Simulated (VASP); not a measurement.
The system is SiO2.

```
CELL_PARAMETERS angstrom
1.76846 -1.69410 -4.25850
1.75147 -1.86923 4.32395
-3.52349 -3.56688 0.07952
ATOMIC_POSITIONS crystal
Si 0.98432 0.97259 0.03913
Si 0.46659 0.53254 0.46510
Si 0.45590 0.99051 0.77722
Si 0.03565 0.57947 0.26451
O 0.15023 0.74148 0.01869
O 0.72539 0.27435 0.48762
O 0.32296 0.20329 0.71143
O 0.76875 0.70085 0.22087
O 0.73352 0.81815 0.74412
O 0.25190 0.30387 0.25111
O 0.29729 0.67299 0.51664
O 0.80751 0.20990 0.00357
```

| Property | Result |
| --- | --- |
| Program | VASP 6.6.1 |
| Task | relaxation of cell and atoms |
| Functional | PBE |
| Potentials or basis | VASP PAW PBE potentials, release 64 (Si, O) |
| Cutoff | 600 eV |
| k mesh | 4 × 4 × 4 |
| Occupations | gaussian, width 0.1 eV |
| Spin | no spin polarisation |

At the start: pressure 33.2 GPa; volume 8.98 Å³/atom.

Problem. Where does the relaxation end?

Solution. Over 22 steps the energy falls by 1034.8 meV/atom and the volume is 8.82 Å³/atom (-1.7 %); space group I4_1/amd (No. 141, to 0.05 Å).

Step by step:
```
step  energy change (eV)  largest force (eV/Å)  pressure (GPa)  volume (Å³)
   1              0.0000               24.6040           33.21       107.71
   2             50.5055              162.0917           84.90       138.64
   3             -7.4002                9.5820           -9.76       117.97
   4             -8.4012                6.7344          -10.49       116.27
   5             -9.2247                5.1416           -8.08       113.11
   6            -10.9910                4.3213           -0.23       108.15
   7            -11.1723                3.1765           -4.37       109.34
   8            -11.9272                2.7536            5.62       104.71
   9            -12.0169                1.8725            2.03       105.82
  10            -12.3164                0.9615           -0.89       106.20
  11            -12.3173                0.8662           -0.80       106.18
  12            -12.3838                0.5388            0.38       105.73
  13            -12.3845                0.5032            0.25       105.77
  14            -12.4067                0.2079            0.16       105.82
  15            -12.4070                0.2069            0.15       105.82
  16            -12.4135                0.1137           -0.15       105.93
  17            -12.4140                0.1470           -0.24       105.97
  18            -12.4163                0.0905            0.11       105.85
  19            -12.4163                0.0877            0.11       105.86
  20            -12.4173                0.0437           -0.01       105.88
  21            -12.4173                0.0513           -0.02       105.89
  22            -12.4177                0.0245           -0.01       105.88
```

Final structure:
```
Si O
1.0
     1.76235   -1.76319   -4.26352
     1.76046   -1.76063    4.26601
    -3.52493   -3.52142    0.00137
Si O
4 8
Direct
  0.00044 0.00051 0.00001
  0.49991 0.49966 0.50002
  0.49973 0.99957 0.74998
  0.00005 0.50035 0.25005
  0.20862 0.79326 0.00114
  0.70693 0.29122 0.49894
  0.29154 0.20676 0.74920
  0.79264 0.70853 0.25066
  0.70719 0.79145 0.75070
  0.20853 0.29315 0.24923
  0.29123 0.70672 0.50114
  0.79318 0.20881 0.99893
```

Cost: the PBE cell relaxation behind this (12 atoms in its input) took 29 min of wall time on one MPI rank of Intel Xeon Platinum 8375C (Ice Lake). The command was `mpirun -np 1 vasp_std > vasp.out`. The host was shared, so the time is rough.
